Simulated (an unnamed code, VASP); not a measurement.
**One calculation of GeP4, two programs**

```xyz
5
Lattice="-2.2808 2.2808 5.6755 2.2808 -2.2808 5.6755 2.2808 2.2808 -5.6755" Properties=species:S:1:pos:R:3 pbc="T T T"
Ge    0.0000    0.0000    0.0000
P     2.2808    0.0000    2.8378
P     0.0000    2.2808    2.8378
P     0.0000    0.0000    4.3141
P     0.0000    0.0000    7.0370
```

Change from the starting cell: species swapped into the BaAl4 type (I4/mmm, No. 139).

Alike in both runs: task relaxation of cell and atoms; functional PBE; k mesh 6 × 6 × 6; occupations gaussian, width 0.1 eV; no spin polarisation.

|  | VASP | unnamed code |
| --- | --- | --- |
| version | VASP 6.6.1 | unnamed code |
| potentials or method | VASP PAW PBE potentials, release 64 (Ge_d, P) | scalar-relativistic, plane waves, PAW |
| plane-wave cutoff (eV) | 600 | 420 |
| valence electrons in the cell | 34 | 34 |

|  | VASP | unnamed code | unnamed code less VASP |
| --- | --- | --- | --- |
| gap on the k mesh at the Fermi level, each at its own relaxed structure (eV) | none | none | - |
| relaxed volume (Å³/atom) | 16.42 | 16.44 | +0.013 |
| relaxed length of the cell vector where the two differ most in proportion (Å) | 5.039 | 5.042 | +0.0026 |

A gap of «none» marks a metal or a gap that the smearing closes.

Noted on VASP's run: the volume moved by over 15 %.

How long it took:

|  | VASP | unnamed code |
| --- | --- | --- |
| wall time | not given | 57 s |
| run on | 1 core | 1 thread |
| processor | Intel Xeon 6975P-C (Granite Rapids) | Arm Neoverse V2 |
| launch command | `mpirun -np 1 vasp_std > vasp.out` | `dft run input.yaml --threads 1 --pin off --max-ram 2560MiB --backend cpu --events-out ev --progress --plain --runs-dir out` |

Each time is that of a single run on a host shared with other jobs, which can slow it. The unnamed code's time covers its whole relaxation, of 13 steps. The unnamed code was a development build.
